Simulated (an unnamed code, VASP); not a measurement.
# Re: VASP beside the unnamed code

```
CELL_PARAMETERS angstrom
2.59329 -1.71396 0.00000
2.59329 1.71396 0.00000
0.00000 0.00000 6.99168
ATOMIC_POSITIONS crystal
Re 0.85000 0.15000 0.11700
Re 0.65000 0.35000 0.61700
Re 0.15000 0.85000 0.88300
Re 0.35000 0.65000 0.38300
```

Alike in both runs: task single point; functional PBE; k mesh 6 × 6 × 4; occupations gaussian, width 0.1 eV; no spin polarisation.

```csv
,VASP,unnamed code
version,VASP 6.6.1,unnamed code
potentials or method,"VASP PAW PBE potentials, release 64 (Re_sv_GW)","scalar-relativistic, plane waves, PAW"
plane-wave cutoff (eV),560,420
valence electrons in the cell,60,60
```

VASP gave:

- gap on the k mesh at the Fermi level (eV): none
- rms of the force components (eV/Å): 9.641

Which values does the unnamed code return?

gap on the k mesh at the Fermi level (eV): none; rms of the force components (eV/Å): 9.295.

Atom by atom the forces differ by 0.349 eV/Å (rms over components). A gap of «none» marks a metal or a gap that the smearing closes. The functional is the same, so the differences come from potentials, cutoffs and numerics.

The k mesh is coarse, so the values compare programs but aren't converged. Neither program's run includes spin-orbit coupling.
